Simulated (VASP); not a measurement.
# Ga2AsP (P3m1) in VASP: settings compared

The runs below take Ga2AsP through single point, with PBE, HSE06, PBE-based screened hybrid.

Program: VASP 6.6.1. These are calculated values, not measurements. Logs are shortened: lines on timing, memory, paths and dates and some standing lists are left out, and cuts for length are marked.

**1. The cell of the first run**

Symmetry: P3m1, No. 156, trigonal system. The conventional cell has a = 3.918 Å, b = 3.918 Å, c = 6.459 Å, α = 90.00°, β = 90.00°, γ = 120.00°. Within 3.1 Å of P (site symmetry 3m) lie 4 Ga at 2.37 to 2.39 Å. Within 3.2 Å of As (site symmetry 3m) lie 4 Ga at 2.42 to 2.46 Å. Within 3.1 Å of Ga (site symmetry 3m) lie 1 P at 2.37 Å and 3 As at 2.42 Å. Within 3.2 Å of Ga (site symmetry 3m) lie 3 P at 2.39 Å and 1 As at 2.46 Å.

**2. Single point, PBE**

Input file INCAR:

```
SYSTEM = Ga2AsP
PREC = Accurate ; ENCUT = 520
EDIFF = 1E-6 ; ISMEAR = 0
SIGMA = 0.01 ; LREAL = .FALSE.
LASPH = .TRUE. ; NELM = 100
ALGO = Normal ; ISIF = 2
LWAVE = .FALSE. ; LCHARG = .TRUE.
GGA = PE ; LELF = .TRUE.
LVHAR = .TRUE. ; NBANDS = 26
```

Input file KPOINTS:

```
Automatic mesh
0
G
  6 6 4
  0 0 0
```

Input file POSCAR:

```
Ga2AsP
1.0
    3.9183897704      0.0000000000      0.0000000000
   -1.9591948852      3.3934250831      0.0000000000
    0.0000000000      0.0000000000      6.4588142234
P As Ga
1 1 2
Direct
    0.6666666667      0.3333333333     -0.0001326267
    0.3333333333      0.6666666667      0.4988408442
    0.6666666667      0.3333333333      0.6329185593
    0.3333333333      0.6666666667      0.1183732232
```

Potentials or basis: VASP PAW PBE potentials, release 64 (P, As, Ga_d).

Command:

```sh
> cat potpaw_PBE.64/P/POTCAR potpaw_PBE.64/As/POTCAR potpaw_PBE.64/Ga_d/POTCAR > POTCAR
> mpirun -np 1 vasp_std > vasp.out
```

OUTCAR:

```text
SYSTEM = Ga2AsP
   PREC = Accurate
   ENCUT = 520
   EDIFF = 1E-6
   ISMEAR = 0
   LREAL = .FALSE.
   LASPH = .TRUE.
   NELM = 100
   ISIF = 2
   GGA = PE

 ion  position               nearest neighbor table
   1  0.667  0.333  1.000-   3 2.37   4 2.39   4 2.39   4 2.39
   2  0.333  0.667  0.499-   3 2.42   3 2.42   3 2.42   4 2.46
   3  0.667  0.333  0.633-   1 2.37   2 2.42   2 2.42   2 2.42
   4  0.333  0.667  0.118-   1 2.39   1 2.39   1 2.39   2 2.46

  LATTYP: Found a hexagonal cell.
 ALAT       =     3.9183897704
 C/A-ratio  =     1.6483337804

  Lattice vectors:

 A1 = (   3.9183897704,   0.0000000000,   0.0000000000)
 A2 = (  -1.9591948852,   3.3934250831,   0.0000000000)
 A3 = (   0.0000000000,   0.0000000000,   6.4588142234)

Analysis of symmetry for initial positions (statically):
=====================================================================
 Subroutine PRICEL returns:
 Original cell was already a primitive cell.

 Routine SETGRP: Setting up the symmetry group for a
 hexagonal supercell.

 Subroutine GETGRP returns: Found  6 space group operations
 (whereof  6 operations were pure point group operations)
 out of a pool of 24 trial point group operations.

The static configuration has the point symmetry C_3v.

Analysis of symmetry for dynamics (positions and initial velocities):
=====================================================================
 Subroutine PRICEL returns:
 Original cell was already a primitive cell.

 Routine SETGRP: Setting up the symmetry group for a
 hexagonal supercell.

 Subroutine GETGRP returns: Found  6 space group operations
 (whereof  6 operations were pure point group operations)
 out of a pool of 24 trial point group operations.

The dynamic configuration has the point symmetry C_3v.

 Subroutine INISYM returns: Found  6 space group operations
 (whereof  6 operations are pure point group operations),
 and found     1 'primitive' translations

----------------------------------------------------------------------------------------

                                     Primitive cell

  volume of cell :      85.8813

  direct lattice vectors                    reciprocal lattice vectors
     3.918389770  0.000000000  0.000000000     0.255206873  0.147343757  0.000000000
    -1.959194885  3.393425083  0.000000000     0.000000000  0.294687514  0.000000000
     0.000000000  0.000000000  6.458814223     0.000000000  0.000000000  0.154827181

  length of vectors
     3.918389770  3.918389770  6.458814223     0.294687514  0.294687514  0.154827181

  position of ions in fractional coordinates (direct lattice)
     0.666666667  0.333333333  0.999867373
     0.333333333  0.666666667  0.498840844
     0.666666667  0.333333333  0.632918559
     0.333333333  0.666666667  0.118373223

  ion indices of the primitive-cell ions
   primitive index   ion index
                 1           1
                 2           2
                 3           3
                 4           4

----------------------------------------------------------------------------------------

 KPOINTS: Automatic mesh

Automatic generation of k-mesh.
 Grid dimensions read from file:
 generate k-points for:    6    6    4

 Generating k-lattice:

  Cartesian coordinates                     Fractional coordinates (reciprocal lattice)
     0.042534479  0.024557293  0.000000000     0.166666667  0.000000000  0.000000000
     0.000000000  0.049114586  0.000000000     0.000000000  0.166666667  0.000000000
     0.000000000  0.000000000  0.038706795     0.000000000  0.000000000  0.250000000

  Length of vectors
     0.049114586  0.049114586  0.038706795

  Shift w.r.t. Gamma in fractional coordinates (k-lattice)
     0.000000000  0.000000000  0.000000000

 Subroutine IBZKPT returns following result:
 ===========================================

 Found     24 irreducible k-points:

 Following reciprocal coordinates:
            Coordinates               Weight
  0.000000  0.000000  0.000000      1.000000
  0.166667  0.000000  0.000000      6.000000
  0.333333  0.000000  0.000000      6.000000
  0.500000 -0.000000  0.000000      3.000000
  0.166667  0.166667  0.000000      6.000000
  0.333333  0.166667  0.000000     12.000000
[... 16 lines left out ...]
  0.333333  0.166667  0.500000     12.000000
  0.333333  0.333333  0.500000      2.000000
   k-points           NKPTS =     24   k-points in BZ     NKDIM =     24   number of bands    NBANDS=     26
   number of dos      NEDOS =    301   number of ions     NIONS =      4
   total plane-waves  NPLWV =  43200
   dimension x,y,z NGX =    30 NGY =   30 NGZ =   48
   dimension x,y,z NGXF=    60 NGYF=   60 NGZF=   96
   ions per type =               1   1   2
   NGX,Y,Z   is equivalent  to a cutoff of  12.73, 12.73, 12.35 a.u.
   NGXF,Y,Z  is equivalent  to a cutoff of  25.46, 25.46, 24.71 a.u.
 SYSTEM =  Ga2AsP
   PREC   = accura    normal or accurate (medium, high low for compatibility)
   ISTART =      0    job   : 0-new  1-cont  2-samecut
   ICHARG =      2    charge: 1-file 2-atom 10-const
   ISPIN  =      1    spin polarized calculation?
   LNONCOLLINEAR =      F non collinear calculations
   LSORBIT =      F    spin-orbit coupling
   LASPH  =      T    aspherical Exc in radial PAW
   ENCUT  =  520.0 eV  38.22 Ry    6.18 a.u.   7.29  7.29 12.01*2*pi/ulx,y,z
   NELM   =    100;   NELMIN=  2; NELMDL= -5     # of ELM steps
   EDIFF  = 0.1E-05   stopping-criterion for ELM
   LREAL  =      F    real-space projection
   EDIFFG = 0.1E-04   stopping-criterion for IOM
   NSW    =      0    number of steps for IOM
   IBRION =     -1    ionic relax: 0-MD 1-quasi-New 2-CG
   NFREE  =      0    steps in history (QN), initial steepest desc. (CG)
   ISIF   =      2    stress and relaxation
   ISYM   =      2    0-nonsym 1-usesym 2-fastsym
   POTIM  = 0.5000    time-step for ionic-motion
   TEBEG  =    0.0;   TEEND  =   0.0 temperature during run
   PSTRESS=    0.0 pullay stress
   NELECT =      36.0000    total number of electrons
   NUPDOWN=      -1.0000    fix difference up-down
   EMIN   =  10.00;   EMAX   =-10.00  energy-range for DOS
   EFERMI =   0.00;   METHOD = LEGACY
   ISMEAR =     0;   SIGMA  =   0.01  broadening in eV -4-tet -1-fermi 0-gaus
   EFERMI_NEDOS =   21; number of points for ismear=-14 and -15
   IALGO  =     38    algorithm
   IMIX   =      4    mixing-type and parameters
     AMIX     =   0.40;   BMIX     =  1.00
     AMIX_MAG =   1.60;   BMIX_MAG =  1.00
  volume/ion in A,a.u.               =      21.47       144.89
  Fermi-wavevector in a.u.,A,eV,Ry     =   1.225207  2.315305 20.424140  1.501132
  Thomas-Fermi vector in A             =   2.360253
   LORBIT       =      0    0 simple, 1 ext, 2 COOP (PROOUT), +10 PAW based schemes
   GGA     = PE    functional components
   LHFCALC =     F    Hartree Fock is set to
   AEXX    =    0.0000 exact exchange contribution
   IVDW    =     0    specifies the selected vdW correction
   LEPSILON=     F    determine dielectric tensor
   LRPA    =     F    only Hartree local field effects (RPA)
 non-spin polarized calculation
 Gauss-broadening in eV      SIGMA  =   0.01
  energy-cutoff  :      520.00
  volume of cell :       85.88
 maximum number of plane-waves:      2364
 NGX is ok and might be reduce to    30
   NGX = 15   NGY = 15   NGZ = 25

 number of electron      36.0000020 magnetization

 Free energy of the ion-electron system (eV)
  ---------------------------------------------------
  ext. energy  EPLUGINS =         0.00000000
  ---------------------------------------------------
  free energy    TOTEN  =       -17.27056777 eV

  energy without entropy =      -17.27056777  energy(sigma->0) =      -17.27056777

 E-fermi :   4.5313     XC(G=0):  -9.6871

 val. band max:        4.4313382448   @ k =   0.0000   0.0000   0.0000
 cond. band min:       5.3136760526   @ k =   0.0000   0.0000   0.0000
 fundamental gap:      0.8823378079
 Fermi energy:         4.5312805801

 k-point     1 :       0.0000    0.0000    0.0000
  band No.  band energies     occupation
      1     -10.5670      2.00000
      2     -10.5034      2.00000
      3     -10.5034      2.00000
      4     -10.4320      2.00000
      5     -10.4320      2.00000
      6     -10.4019      2.00000
[... 18 lines left out ...]
     25       9.8199      0.00000
     26      12.1431      0.00000

 k-point     2 :       0.1667    0.0000    0.0000
  band No.  band energies     occupation
      1     -10.5695      2.00000
      2     -10.5133      2.00000
      3     -10.4958      2.00000
      4     -10.4360      2.00000
      5     -10.4305      2.00000
      6     -10.4023      2.00000
[... 18 lines left out ...]
     25      10.7954      0.00000
     26      10.8791      0.00000

 k-point     3 :       0.3333    0.0000    0.0000
  band No.  band energies     occupation
      1     -10.5825      2.00000
      2     -10.5279      2.00000
      3     -10.4836      2.00000
      4     -10.4428      2.00000
      5     -10.4247      2.00000
      6     -10.4157      2.00000
[... 18 lines left out ...]
     25      11.7470      0.00000
     26      12.7201      0.00000

 k-point     4 :       0.5000   -0.0000    0.0000
  band No.  band energies     occupation
      1     -10.5915      2.00000
      2     -10.5345      2.00000
      3     -10.4792      2.00000
      4     -10.4463      2.00000
      5     -10.4209      2.00000
      6     -10.4199      2.00000
[... 18 lines left out ...]
     25      12.3637      0.00000
     26      13.5120      0.00000
[... 496 lines left out ...]
      1     -10.5715      2.00000
      2     -10.5239      2.00000
      3     -10.4865      2.00000
      4     -10.4432      2.00000
      5     -10.4289      2.00000
      6     -10.4121      2.00000
[... 18 lines left out ...]
     25      10.7261      0.00000
     26      11.0120      0.00000

 k-point    23 :       0.3333    0.1667    0.5000
  band No.  band energies     occupation
      1     -10.5832      2.00000
      2     -10.5316      2.00000
      3     -10.4806      2.00000
      4     -10.4449      2.00000
      5     -10.4261      2.00000
      6     -10.4176      2.00000
[... 18 lines left out ...]
     25      11.5452      0.00000
     26      12.3044      0.00000

 k-point    24 :       0.3333    0.3333    0.5000
  band No.  band energies     occupation
      1     -10.5824      2.00000
      2     -10.5344      2.00000
      3     -10.4817      2.00000
      4     -10.4372      2.00000
      5     -10.4308      2.00000
      6     -10.4185      2.00000
[... 18 lines left out ...]
     25      12.0152      0.00000
     26      12.0834      0.00000

------------------------ aborting loop because EDIFF is reached ----------------------------------------

  FORCE on cell =-STRESS in cart. coord.  units (eV):
  Direction    XX          YY          ZZ          XY          YZ          ZX
  --------------------------------------------------------------------------------------
  -------------------------------------------------------------------------------------
  Total        1.4608219      1.4608219      1.4265573     -0.0000000      0.0000000      0.0000000
  in kB       27.2526756     27.2526756     26.6134456     -0.0000000      0.0000000      0.0000000
  external PRESSURE =      27.0395989 kB  Pullay stress =       0.0000000 kB

 VOLUME and BASIS-vectors are now :
 -----------------------------------------------------------------------------
  energy-cutoff  :      520.00
  volume of cell :       85.88
      direct lattice vectors                 reciprocal lattice vectors
     3.918389770  0.000000000  0.000000000     0.255206873  0.147343757  0.000000000
    -1.959194885  3.393425083  0.000000000     0.000000000  0.294687514  0.000000000
     0.000000000  0.000000000  6.458814223     0.000000000  0.000000000  0.154827181

 POSITION                                       TOTAL-FORCE (eV/Angst)
 -----------------------------------------------------------------------------------
      1.95919      1.13114      6.45796        -0.000000      0.000000      0.013995
     -0.00000      2.26228      3.22192        -0.000000      0.000000     -0.026123
      1.95919      1.13114      4.08790         0.000000     -0.000000      0.068085
     -0.00000      2.26228      0.76455         0.000000      0.000000     -0.055958
 -----------------------------------------------------------------------------------
    total drift:                                0.000001     -0.000001     -0.000063

  FREE ENERGIE OF THE ION-ELECTRON SYSTEM (eV)
  ---------------------------------------------------
  free  energy   TOTEN  =       -17.2705677682 eV

  energy  without entropy=      -17.2705677682  energy(sigma->0) =      -17.27056777
```

Run time: 32 s. Hardware: 1 thread of Intel Xeon 6975P-C (Granite Rapids), shared host; peak memory 0.21 GiB.

What came out:

| Item | Value |
| --- | --- |
| Free energy | -17.2706 eV |
| Pressure | 2.7 GPa |
| Largest force | 0.068 eV/Å |
| Band gap on the k mesh | 0.88 eV, direct |

Forces on the atoms (eV/Å):
```
P    0.000  0.000  0.014
As   0.000  0.000 -0.026
Ga   0.000  0.000  0.068
Ga   0.000  0.000 -0.056
```

A k mesh can miss the band edges. Expect the measured gap to be larger: semilocal functionals such as PBE lack the derivative discontinuity.

(Part 1 of 2 ends here.)
